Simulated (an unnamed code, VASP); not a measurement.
**Si: VASP beside the unnamed code**

```
Si
1.0
     2.63921    0.00000    0.00000
    -1.31960    2.28562    0.00000
     0.00000    0.00000    8.76692
Si
4
Direct
  0.00000 0.00000 0.00000
  0.00000 0.00000 0.50000
  0.33333 0.66667 0.25000
  0.66667 0.33333 0.75000
```

Alike in both runs: task single point; functional r2SCAN; k mesh 15 × 15 × 4; occupations fermi-dirac, width 0.1 eV; no spin polarisation.

```csv
,VASP,unnamed code
version,VASP 6.6.1,unnamed code
potentials or method,"VASP PAW PBE potentials, release 64 (Si)","plane waves (500 eV) with PAW, scalar-relativistic"
plane-wave cutoff (eV),520,500
valence electrons in the cell,16,16
```

```tsv
	VASP	unnamed code	unnamed code less VASP
pressure (GPa)	3.8	3.8	-0.06
traceless stress, the component that is largest in VASP (GPa)	2.21	2.20	-0.011
```

VASP's potentials were made for PBE, not for r2SCAN.

Cost of the runs:

|  | VASP | unnamed code |
| --- | --- | --- |
| wall time | not given | 12 s |
| run on | 1 core | 1 thread |
| processor | Intel Xeon Platinum 8488C (Sapphire Rapids) | Intel Xeon Platinum 8259CL (Skylake/Cascade Lake) |
| launch command | `mpirun -np 1 vasp_std > vasp.out` | `dft run input.yaml --threads 1 --pin off --max-ram 3584MiB --backend cpu --events-out ev --progress --plain --runs-dir out` |

Each time is that of a single run on a shared host, so it is rough. A run may also have computed things that aren't shown. The unnamed code was a development build.
